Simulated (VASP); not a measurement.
# SbSe5 (Immm) in VASP: notebook, part 2 of 2

VASP 6.6.1. Earlier steps stand in the parts before.

## Step 4: Single point, PBE

This run uses another cell than the first one, of 28.65 Å³/atom.

INCAR

```
  ALGO = Normal
  EDIFF = 1E-6
  ENCUT = 500
  GGA = PE
  GGA_COMPAT = F
  ISIF = 2
  ISMEAR = 0
  LASPH = T
  LCHARG = F
  LREAL = F
  LWAVE = F
  NBANDS = 26
  NELM = 120
  PREC = Accurate
  SIGMA = 0.1
```

KPOINTS

```
k-points
0
Gamma
  4 4 4
```

POSCAR

```
SbSe5
1.0
   -2.7175224577      3.6100207460      4.3810718122
    2.7175224577     -3.6100207460      4.3810718122
    2.7175224577      3.6100207460     -4.3810718122
Sb Se
1 5
Direct
    0.5000000000      0.0000000000      0.5000000000
    0.0029764656      0.7524168589      0.2505596067
    0.4981427478      0.2475831411      0.2505596067
    0.9970235344      0.2475831411      0.7494403933
    0.5018572522      0.7524168589      0.7494403933
    0.5000000000      0.5000000000      0.0000000000
```

Potentials or basis: VASP PAW PBE potentials, release 64 (Sb, Se).

The run is started by

```console
> cat potpaw_PBE.64/Sb/POTCAR potpaw_PBE.64/Se/POTCAR > POTCAR
> mpirun -np 1 vasp_std > vasp.out
```

OUTCAR:

```text
EDIFF = 1E-6
   ENCUT = 500
   GGA = PE
   ISIF = 2
   ISMEAR = 0
   LASPH = T
   LREAL = F
   NELM = 120
   PREC = Accurate

 ion  position               nearest neighbor table
   1  0.500  0.000  0.500-   6 2.72   6 2.72   4 2.82   5 2.82   2 2.82   3 2.82
   2  0.003  0.752  0.251-   4 2.72   4 2.72   1 2.82
   3  0.498  0.248  0.251-   5 2.72   5 2.72   1 2.82
   4  0.997  0.248  0.749-   2 2.72   2 2.72   1 2.82
   5  0.502  0.752  0.749-   3 2.72   3 2.72   1 2.82
   6  0.500  0.500  0.000-   1 2.72   1 2.72

  LATTYP: Found a body centered orthorhombic cell.
 ALAT       =     5.4350449154
 B/A-ratio  =     1.3284235189
 C/A-ratio  =     1.6121566171

  Lattice vectors:

 A1 = (  -2.7175224577,   3.6100207460,   4.3810718122)
 A2 = (   2.7175224577,  -3.6100207460,   4.3810718122)
 A3 = (   2.7175224577,   3.6100207460,  -4.3810718122)

Analysis of symmetry for initial positions (statically):
=====================================================================
 Subroutine PRICEL returns:
 Original cell was already a primitive cell.

 Routine SETGRP: Setting up the symmetry group for a
 body centered orthorhombic supercell.

 Subroutine GETGRP returns: Found  8 space group operations
 (whereof  8 operations were pure point group operations)
 out of a pool of  8 trial point group operations.

The static configuration has the point symmetry D_2h.

Analysis of symmetry for dynamics (positions and initial velocities):
=====================================================================
 Subroutine PRICEL returns:
 Original cell was already a primitive cell.

 Routine SETGRP: Setting up the symmetry group for a
 body centered orthorhombic supercell.

 Subroutine GETGRP returns: Found  8 space group operations
 (whereof  8 operations were pure point group operations)
[... 122 lines left out ...]
     AMIX     =   0.40;   BMIX     =  1.00
     AMIX_MAG =   1.60;   BMIX_MAG =  1.00
  volume/ion in A,a.u.               =      28.65       193.36
  Fermi-wavevector in a.u.,A,eV,Ry     =   0.963067  1.819932 12.619374  0.927498
  Thomas-Fermi vector in A             =   2.092580
   LORBIT       =      0    0 simple, 1 ext, 2 COOP (PROOUT), +10 PAW based schemes
   GGA     = PE    functional components
   LHFCALC =     F    Hartree Fock is set to
   AEXX    =    0.0000 exact exchange contribution
   IVDW    =     0    specifies the selected vdW correction
   LEPSILON=     F    determine dielectric tensor
   LRPA    =     F    only Hartree local field effects (RPA)
 non-spin polarized calculation
 Gauss-broadening in eV      SIGMA  =   0.10
  energy-cutoff  :      500.00
  volume of cell :      171.92
 maximum number of plane-waves:      4384
 NGX is ok and might be reduce to    48
   NGX = 23   NGY = 23   NGZ = 23

 number of electron      35.0000000 magnetization

 Free energy of the ion-electron system (eV)
  ---------------------------------------------------
  ext. energy  EPLUGINS =         0.00000000
  ---------------------------------------------------
  free energy    TOTEN  =       -20.79137037 eV

  energy without entropy =      -20.76918050  energy(sigma->0) =      -20.78027543

 E-fermi :   2.8666     XC(G=0):  -8.6971

 val. band max:        2.8471806570   @ k =   0.2500   0.5000  -0.0000
 cond. band min:       2.8844667546   @ k =   0.2500   0.0000  -0.0000
 fundamental gap:      0.0372860976
 Fermi energy:         2.8665676120

 k-point     1 :       0.0000    0.0000    0.0000
  band No.  band energies     occupation
      1     -12.1328      2.00000
      2     -10.4654      2.00000
      3      -9.5274      2.00000
      4      -8.4304      2.00000
      5      -8.0554      2.00000
      6      -5.6453      2.00000
[... 511 lines left out ...]
     25       8.4860      0.00000
     26       8.9357      0.00000

------------------------ aborting loop because EDIFF is reached ----------------------------------------

  FORCE on cell =-STRESS in cart. coord.  units (eV):
  Direction    XX          YY          ZZ          XY          YZ          ZX
  --------------------------------------------------------------------------------------
  -------------------------------------------------------------------------------------
  Total       -0.0014412      0.0467017     -0.0446054      0.0000000      0.0000000      0.0000000
  in kB       -0.0134308      0.4352315     -0.4156952      0.0000000      0.0000000      0.0000000
  external PRESSURE =       0.0020352 kB  Pullay stress =       0.0000000 kB

 VOLUME and BASIS-vectors are now :
 -----------------------------------------------------------------------------
  energy-cutoff  :      500.00
  volume of cell :      171.92
      direct lattice vectors                 reciprocal lattice vectors
    -2.717522458  3.610020746  4.381071812     0.000000000  0.138503359  0.114127324
     2.717522458 -3.610020746  4.381071812     0.183991120  0.000000000  0.114127324
     2.717522458  3.610020746 -4.381071812     0.183991120  0.138503359  0.000000000

 POSITION                                       TOTAL-FORCE (eV/Angst)
 -----------------------------------------------------------------------------------
      0.00000      3.61002      0.00000        -0.000000     -0.000000     -0.000000
      2.71752     -1.80097      2.21171        -0.000000     -0.016000      0.034378
      0.00000      1.80905      2.16936         0.000000     -0.016000     -0.034378
      0.00000      5.41099      2.16936         0.000000      0.016000     -0.034378
      2.71752      1.80097      2.21171        -0.000000      0.016000      0.034378
      0.00000      0.00000      4.38107        -0.000000     -0.000000     -0.000000
 -----------------------------------------------------------------------------------
    total drift:                               -0.000000     -0.000000     -0.000000

  FREE ENERGIE OF THE ION-ELECTRON SYSTEM (eV)
  ---------------------------------------------------
  free  energy   TOTEN  =       -20.7913703671 eV

  energy  without entropy=      -20.7691805027  energy(sigma->0) =      -20.78027543
```

OSZICAR:

```text
N       E                     dE             d eps       ncg     rms          rms(c)
DAV:   1     0.201648573736E+03    0.20165E+03   -0.13154E+04   936   0.107E+03
DAV:   2    -0.274593339015E+01   -0.20439E+03   -0.19650E+03  1258   0.187E+02
DAV:   3    -0.207911732356E+02   -0.18045E+02   -0.17758E+02  1162   0.622E+01
DAV:   4    -0.210927676305E+02   -0.30159E+00   -0.30010E+00  1188   0.882E+00
DAV:   5    -0.210967694378E+02   -0.40018E-02   -0.40002E-02  1162   0.110E+00    0.747E+00
DAV:   6    -0.207973329934E+02    0.29944E+00   -0.63623E-01  1096   0.368E+00    0.461E+00
DAV:   7    -0.207893399143E+02    0.79931E-02   -0.11730E-01  1140   0.172E+00    0.225E+00
DAV:   8    -0.207910156269E+02   -0.16757E-02   -0.32445E-02  1152   0.809E-01    0.366E-01
DAV:   9    -0.207911163194E+02   -0.10069E-03   -0.18550E-03  1142   0.257E-01    0.138E-01
DAV:  10    -0.207913074606E+02   -0.19114E-03   -0.73906E-04  1052   0.135E-01    0.442E-02
DAV:  11    -0.207913516257E+02   -0.44165E-04   -0.63079E-05  1132   0.423E-02    0.158E-02
DAV:  12    -0.207913678296E+02   -0.16204E-04   -0.13547E-05  1020   0.194E-02    0.501E-03
DAV:  13    -0.207913699556E+02   -0.21260E-05   -0.27090E-06  1020   0.867E-03    0.191E-03
DAV:  14    -0.207913703671E+02   -0.41148E-06   -0.55453E-07   586   0.362E-03
   1 F= -.20791370E+02 E0= -.20780275E+02  d E =-.221899E-01
```

It took 55 s on 1 thread of Intel Xeon 8481C, shared host; peak memory 0.34 GiB.

Results:

```
Free energy            : -20.7914 eV
Pressure               : 0.0 GPa
Largest force          : 0.038 eV/Å
Band gap on the k mesh : zero (an odd number of electrons rules out a gap without spin polarisation)
```

Forces on the atoms (eV/Å):
```
Sb   0.000  0.000  0.000
Se   0.000 -0.016  0.034
Se   0.000 -0.016 -0.034
Se   0.000  0.016 -0.034
Se   0.000  0.016  0.034
Se   0.000  0.000  0.000
```

Caveat: spin-orbit coupling is left out, which moves the levels of the heavy elements; an odd number of electrons without spin polarisation forces a metal; a magnetic or distorted state may lie lower.

## Step 5: Summary

```tsv
cell	smearing	gap on the mesh (eV)	pressure (GPa)	largest force (eV/Å)
a = 6.392 Å, angles 132.0, 107.4, 91.9°, 6 atoms, atomic positions A	gaussian 0.1 eV	none	0.8	0.13
a = 6.832 Å, angles 150.2, 115.1, 73.0°, 6 atoms, atomic positions B	gaussian 0.2 eV	none	-0.1	0.02
a = 6.294 Å, angles 128.8, 110.0, 91.8°, 6 atoms, atomic positions C	gaussian 0.1 eV	none	0.0	0.04
```

Alike in all rows: task single point; level PBE; potentials or basis VASP PAW PBE potentials, release 64 (Sb, Se); no spin polarisation; k mesh 4 × 4 × 4; cutoff (eV) 500.

Caveats: some runs use coarse meshes; spin-orbit coupling is left out, which moves the levels of the heavy elements; an odd number of electrons without spin polarisation forces a metal; a magnetic or distorted state may lie lower; the stress differs along the axes, from -2 to 5 GPa (at least some runs).

Absolute energies hang on the potentials; compare differences alone.

The gap in the log of VASP goes by the Fermi energy; the results here count the filled bands.